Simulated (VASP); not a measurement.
Wanted: the native input for a VASP 6.6.1 run.

| Quantity | Value |
| --- | --- |
| Task | single point |
| Functional | PBE |
| Potentials or basis | VASP PAW PBE potentials, release 64 (Sc_sv, Au, Pt, Si) |
| Cutoff | 400 eV |
| k mesh | 4 × 4 × 3 |
| Occupations | fermi-dirac, width 0.05 eV |
| Spin | no spin polarisation |
| Dipole correction | no |
| Further INCAR settings | ALGO = Normal; EDIFF = 1e-06; NBANDS = 34 |

The structure of Sc2Si2PtAu lies in POSCAR:

```
Sc2Si2PtAu
1.0
    4.1599230000     -0.0029350000      0.0107640000
   -2.0825030000      3.5962360000     -0.0062960000
    0.0173850000     -0.0017040000      6.6890740000
Sc Au Pt Si
2 1 1 2
Direct
    0.0206358113      0.0368276134      0.5130416770
    0.0004074878      0.0102089744      1.0268105704
    0.6666075627      0.3470555461      0.2131195884
    0.6960077890      0.3278283402      0.7789296664
    0.3567913620      0.7296685506      0.2987835821
    0.3457072849      0.6596725656      0.6945879363
```

The input as run:

INCAR

```
SYSTEM = Sc2Si2PtAu
  PREC = Accurate
  ENCUT = 400
  EDIFF = 1E-6
  ISMEAR = -1
  SIGMA = 0.05
  LREAL = .FALSE.
  LASPH = .TRUE.
  NELM = 120
  ALGO = Normal
  ISIF = 2
  LWAVE = .FALSE.
  LCHARG = .FALSE.
  GGA = PE
  NBANDS = 34
  GGA_COMPAT = .FALSE.
```

KPOINTS

```
Automatic mesh
0
G
  4 4 3
  0 0 0
```

Potentials or basis: VASP PAW PBE potentials, release 64 (Sc_sv, Au, Pt, Si).

Launch:

```sh
$ cat potpaw_PBE.64/Sc_sv/POTCAR potpaw_PBE.64/Au/POTCAR potpaw_PBE.64/Pt/POTCAR potpaw_PBE.64/Si/POTCAR > POTCAR
$ mpirun -np 1 vasp_std > vasp.out
```

It gave:

```json
{"Pressure": "9.2 GPa", "Largest force": "2.347 eV/Å", "Band gap on the k mesh": "zero (an odd number of electrons rules out a gap without spin polarisation)"}
```

Caveat: the k points lie up to 0.44 Å⁻¹ apart, too coarse for converged energies and pressures of a metal; spin-orbit coupling is left out, which moves the levels of the heavy elements; forces of over 1 eV/Å act on the atoms, so gaps and moduli don't describe the material at rest.

It took 2.1 min on 1 thread of Intel Xeon 8259CL (shared host), peak memory 0.23 GiB.
